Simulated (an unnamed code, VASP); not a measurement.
**NaF in VASP and in the unnamed code**

Contents of INCAR:

```
SYSTEM = NaF
  PREC = Accurate
  ENCUT = 520
  EDIFF = 1E-7
  ISMEAR = 0
  SIGMA = 0.01
  LREAL = .False.
  LASPH = .True.
  NELM = 60
  ALGO = Normal
  ISIF = 2
  LWAVE = .False.
  LCHARG = .False.
  GGA = PS
  NBANDS = 14
```

The input KPOINTS:

```
regular mesh
0
Gamma
  10 10 10
  0 0 0
```

File POSCAR:

```
NaF
1.0
    0.0000000000      2.3150981336      2.3150981336
    2.3150981336      0.0000000000      2.3150981336
    2.3150981336      2.3150981336      0.0000000000
Na F
1 1
Direct
    0.0021597357      0.0021597357      0.0021597357
    0.5000000000      0.5000000000      0.5000000000
```

Input for the unnamed code:

```yaml
crystal:
  lattice:
    - [0.0, 2.31509813362, 2.31509813362]
    - [2.31509813362, 0.0, 2.31509813362]
    - [2.31509813362, 2.31509813362, 0.0]
  atoms:
    - { symbol: Na, position: [0.002159735662, 0.002159735662, 0.002159735662] }
    - { symbol: F, position: [0.5, 0.5, 0.5] }
kpoints:
  mp_grid: { grid: [10, 10, 10] }
scf:
  occupations: { method: fixed }
  convergence: { dr2_threshold: 1.0e-10 }
hamiltonian:
  xc: pbesol
  pseudopotentials: { kind: all_electron, lapw: { basis_error: 0.0005 } }
output:
  forces: true
  stress: true
  eigenstates:
    kpoints:
      - [0.0, 0.0, 0.0]
      - [-0.5, 0.0, -0.5]
      - [0.0, -0.5, -0.5]
      - [-0.5, -0.5, 0.0]
      - [-0.5, 0.0, 0.0]
      - [0.0, -0.5, 0.0]
      - [0.0, 0.0, -0.5]
      - [-0.5, -0.5, -0.5]
  eigenvalues: true
```

Change from the starting cell: atom 1 moved by [0.01, 0.01, 0.01] A.

Alike in both runs: task single point; functional PBEsol; k mesh 10 × 10 × 10; no spin polarisation.

|  | VASP | unnamed code |
| --- | --- | --- |
| version | VASP 6.6.1 | unnamed code |
| potentials or method | VASP PAW PBE potentials, release 64 (Na_pv, F), cutoff 520 eV | all-electron LAPW, scalar-relativistic |
| occupations | gaussian, width 0.01 eV | fixed |

```csv
,VASP,unnamed code,unnamed code less VASP
gap on the k mesh at the Fermi level (eV),6.17,6.18,+0.010
pressure (GPa),0.0,0.0,+0.02
rms of the force components (eV/Å),0.023,0.022,-0.0008
```

VASP's potentials were made for PBE, not for PBEsol. Atom by atom the forces differ by 0.001 eV/Å (rms over components). The unnamed code ran all-electron here, and VASP with PAW potentials.

How long it took:

- unnamed code: 10 s of wall time on 1 thread of an Intel Xeon 6975P-C (Granite Rapids), started by `dft run input.yaml --threads 1 --pin off --max-ram 3072MiB --backend cpu --events-out ev --progress --plain --runs-dir out`.

Each time is that of a single run on a shared host, so it is rough. A run may also have computed things that aren't shown. The unnamed code was a development build.
